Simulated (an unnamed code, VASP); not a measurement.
# TaHO2 in VASP and in the unnamed code

Contents of INCAR:

```
  PREC = Accurate
  ENCUT = 700
  EDIFF = 1E-7
  ISMEAR = 0
  SIGMA = 0.1
  LREAL = F
  LASPH = T
  NELM = 120
  ALGO = Normal
  ISIF = 3
  LWAVE = F
  LCHARG = F
  GGA = PE
  IBRION = 2
  NSW = 100
  EDIFFG = -0.01
  GGA_COMPAT = F
  NELMIN = 4
```

The input KPOINTS:

```
regular mesh
0
Gamma
  18 18 8
```

The input POSCAR:

```
TaHO2
1.0
    2.9404304558      0.0000000000      0.0000000000
   -1.4702152279      2.5464874728      0.0000000000
    0.0000000000      0.0000000000      5.6200090400
Ta H O
1 1 2
Direct
    0.3333333333      0.6666666667      0.0000000000
    0.6666666667      0.3333333333      0.5000000000
    0.0000000000      0.0000000000      0.2195824288
    0.0000000000      0.0000000000      0.7804175712
```

Input for the unnamed code:

```yaml
crystal:
  lattice:
    - [2.9404304558, 0.0, 0.0]
    - [-1.4702152279, 2.5464874728, 0.0]
    - [0.0, 0.0, 5.62000904]
  atoms:
    - { symbol: Ta, position: [0.3333333333, 0.6666666667, 0.0] }
    - { symbol: H, position: [0.6666666667, 0.3333333333, 0.5] }
    - { symbol: O, position: [0.0, 0.0, 0.2195824288] }
    - { symbol: O, position: [0.0, 0.0, 0.7804175712] }
basis:
  ecutwfc: 420
kpoints:
  mp_grid: { grid: [18, 18, 8] }
hamiltonian:
  xc: pbe
scf:
  occupations: { method: gaussian, width: 0.1 }
output:
  forces: true
  stress: true
  eigenvalues: true
relax:
  adjacent_minimum: "off"
  f_tol: 0.01
  max_steps: 80
  cell: { stress_tol: 0.05 }
```

Alike in both runs: task relaxation of cell and atoms; functional PBE; k mesh 18 × 18 × 8; occupations gaussian, width 0.1 eV; no spin polarisation.

|  | VASP | unnamed code |
| --- | --- | --- |
| version | VASP 6.6.1 | unnamed code |
| potentials or method | VASP PAW PBE potentials, release 64 (Ta_sv_GW, H, O) | scalar-relativistic, plane waves, PAW |
| plane-wave cutoff (eV) | 700 | 420 |
| valence electrons in the cell | 26 | 26 |

|  | VASP | unnamed code | unnamed code less VASP |
| --- | --- | --- | --- |
| gap on the k mesh at the Fermi level, each at its own relaxed structure (eV) | none | none | - |
| relaxed volume (Å³/atom) | 10.34 | 10.51 | +0.165 |
| relaxed length of the cell vector where the two differ most in proportion (Å) | 5.526 | 5.601 | +0.0756 |

A gap of «none» marks a metal or a gap that the smearing closes.

Spin-orbit coupling is off throughout.

Run times:

- unnamed code: 131 s of wall time on 1 thread of an Arm Neoverse N1, started by `dft run input.yaml --threads 1 --pin off --max-ram 2560MiB --backend cpu --events-out ev --progress --plain --runs-dir out`.

Each time is that of a single run on a shared host, so it is rough. The unnamed code's time covers its whole relaxation, of 5 steps. The unnamed code was a development build.
